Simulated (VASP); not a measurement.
Write the native input for VASP 6.6.1 that does the following.

| Quantity | Value |
| --- | --- |
| Task | single point |
| Functional | r2SCAN |
| Potentials or basis | VASP PAW PBE potentials, release 64 (Co, Si) |
| Cutoff | 520 eV |
| k mesh | 6 × 6 × 6 |
| Occupations | gaussian, width 0.1 eV |
| Spin | no spin polarisation |
| Dipole correction | no |
| Further INCAR settings | ALGO = Normal; EDIFF = 1e-06; NBANDS = 16 |

The system is CoSi2.

```
Co Si
1.0
     0.00000    2.67800    2.67800
     2.67800    0.00000    2.67800
     2.67800    2.67800    0.00000
Co Si
1 2
Cartesian
  0.0000 0.0000 0.0000
  1.3390 1.3390 1.3390
  4.0170 4.0170 4.0170
```

These files were run (other wordings do the same):

POSCAR

```
CoSi2
1.0
    0.0000000000      2.6780000000      2.6780000000
    2.6780000000      0.0000000000      2.6780000000
    2.6780000000      2.6780000000      0.0000000000
Co Si
1 2
Direct
    0.0000000000      0.0000000000      0.0000000000
    0.2500000000      0.2500000000      0.2500000000
    0.7500000000      0.7500000000      0.7500000000
```

INCAR.step1

```
SYSTEM = CoSi2
PREC = Accurate
ENCUT = 520
ISMEAR = 0
SIGMA = 0.1
LREAL = .False.
LASPH = .True.
NELM = 100
NBANDS = 16
GGA = PE
ALGO = Normal
EDIFF = 1E-4
LWAVE = .True.
LCHARG = .False.
```

INCAR.step2

```
SYSTEM = CoSi2
PREC = Accurate
ENCUT = 520
EDIFF = 1E-6
ISMEAR = 0
SIGMA = 0.1
LREAL = .False.
LASPH = .True.
NELM = 100
ALGO = Normal
ISIF = 2
LWAVE = .False.
LCHARG = .False.
METAGGA = R2SCAN
LMIXTAU = .True.
NBANDS = 16
ISTART = 1
```

KPOINTS

```
Automatic mesh
0
Gamma
  6 6 6
  0 0 0
```

Potentials or basis: VASP PAW PBE potentials, release 64 (Co, Si).

Run with:

```sh
$ cat potpaw_PBE.64/Co/POTCAR potpaw_PBE.64/Si/POTCAR > POTCAR
$ cp INCAR.step1 INCAR
$ mpirun -np 1 vasp_std > vasp.out
$ cp INCAR.step2 INCAR
$ mpirun -np 1 vasp_std > vasp.out
```

Results of the run:

The pressure is -4.4 GPa and the band gap on the k mesh is zero (an odd number of electrons rules out a gap without spin polarisation).

Caveat: the cell stands under tension; the PAW data sets were made with another functional, which shifts forces and pressure a little; the run has no spin polarisation.

Wall time 37 s on 1 thread of Intel(R) Xeon(R) 6975P-C (Granite Rapids) (shared host), peak memory 0.16 GiB.
